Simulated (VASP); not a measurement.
A run of VASP 6.6.1 is set up as follows.

Contents of INCAR:

```
SYSTEM = Si16O
ALGO     = Normal         ! electronic algorithm
EDIFF    = 1E-6           ! SCF threshold, eV
ENCUT    = 520            ! plane-wave cutoff, eV
GGA      = PE             ! functional
ISIF     = 2              ! what is computed and relaxed
ISMEAR   = 0              ! smearing method
ISPIN    = 2              ! spin polarisation
LASPH    = .TRUE.         ! aspherical terms in the spheres
LCHARG   = .FALSE.        ! write CHGCAR
LORBIT   = 11             ! projections on sites
LREAL    = Auto         
LWAVE    = .FALSE.        ! write WAVECAR
MAGMOM   = 0 0 0 0 0 0 0 0 0 0 0 0 0 0 0 0 0 ! initial moments
NBANDS   = 53             ! bands
NELM     = 150            ! most SCF steps
PREC     = Accurate       ! precision mode
SIGMA    = 0.05           ! smearing width, eV
```

KPOINTS

```
k-points
0
G
  2 2 2
  0 0 0
```

POSCAR

```
Si16O
1.0
    0.0000000000      5.4300000000      5.4300000000
    5.4300000000      0.0000000000      5.4300000000
    5.4300000000      5.4300000000      0.0000000000
Si O
16 1
Direct
   -0.0049692449     -0.0329946593      0.0090208103
    0.0654236648      0.1251872007      0.1516277164
   -0.0406151934     -0.0193735727      0.5265218232
    0.1117306630      0.0945518416      0.6338667587
    0.0291862799      0.4847575506      0.0129925414
    0.1810805709      0.5928463168      0.1248673112
    0.0034697053      0.4692150092      0.4979137201
    0.0890229282      0.6046706262      0.6494542357
    0.4370472376      0.0094466851      0.0165569982
    0.6189597606      0.0928549724      0.1269711786
    0.4861933702     -0.0295556169      0.5021392265
    0.5840441068      0.1047476059      0.6435070902
    0.5550770718      0.4641343462     -0.0116072744
    0.5666513812      0.6392302026      0.1567136280
    0.4597839779      0.4784178637      0.5251445672
    0.6274941989      0.5959247698      0.6159713628
    0.7965174033      0.6448385820      0.1285424494
```

Potentials or basis: VASP PAW PBE potentials, release 64 (Si, O).

Launch:

```console
$ cat potpaw_PBE.64/Si/POTCAR potpaw_PBE.64/O/POTCAR > POTCAR
$ mpirun -np 1 vasp_std > vasp.out
```

(1) Predict the largest force.

(2) Predict the net moment.

(3) What does it give for the pressure?

## Answers

(1) 0.478 eV/Å.

(2) 0.00 μB per cell.

(3) 3.6 GPa.

Caveat: the k points lie up to 0.50 Å⁻¹ apart.

Cost: the PBE single point behind this (17 atoms in its input) took 8.5 min of wall time on one MPI rank of Intel Xeon Platinum 8259CL (Skylake/Cascade Lake). The host was shared with other jobs, which can slow a run.
